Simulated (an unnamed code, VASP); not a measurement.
**Two plane-wave programs on SiSe2**

```
CELL_PARAMETERS angstrom
-3.11202 5.01022 2.93545
3.11202 -5.01022 2.93545
3.11202 5.01022 -2.93545
ATOMIC_POSITIONS crystal
Si 0.75000 0.75000 0.00000
Si 0.25000 0.25000 0.00000
Se 0.12065 0.20322 0.32387
Se 0.87935 0.79678 0.67613
Se 0.37935 0.70322 0.08257
Se 0.62065 0.29678 0.91743
```

Alike in both runs: task relaxation of cell and atoms; functional PBE; k mesh 6 × 6 × 6; occupations gaussian, width 0.02 eV; no spin polarisation.

```csv
,VASP,unnamed code
version,VASP 6.6.1,unnamed code
potentials or method,"VASP PAW PBE potentials, release 64 (Si, Se), cutoff 500 eV","scalar-relativistic, plane waves, PAW"
valence electrons in the cell,32,72
```

VASP gave:

```
gap on the k mesh at the Fermi level, each at its own relaxed structure (eV) : 2.23
relaxed volume (Å³/atom)                                                     : 35.97
relaxed length of the cell vector where the two differ most in proportion (Å)              : 7.059
```

Problem. Which values does the unnamed code return?

Solution. gap on the k mesh at the Fermi level, each at its own relaxed structure (eV): 2.24; relaxed volume (Å³/atom): 35.98; relaxed length of the cell vector where the two differ most in proportion (Å): 7.058.

VASP's potentials hold 32 valence electrons a cell and the unnamed code's 72, so a difference there can come from the potentials and not from the codes.

Noted on VASP's run: the volume moved by over 15 %.

How long it took:

|  | VASP | unnamed code |
| --- | --- | --- |
| wall time | not given | 173 s |
| run on | 1 core | 1 thread |
| processor | AMD EPYC 9R45 (Zen 5) | Arm Neoverse V1 |
| launch command | `mpirun -np 1 vasp_std > vasp.out` | `dft run input.yaml --threads 1 --pin off --max-ram 2560MiB --backend cpu --events-out ev --progress --plain --runs-dir out` |

Each run was timed once on a host shared with other jobs, which can slow it. The unnamed code's time covers its whole relaxation, of 8 steps. The unnamed code was a development build.
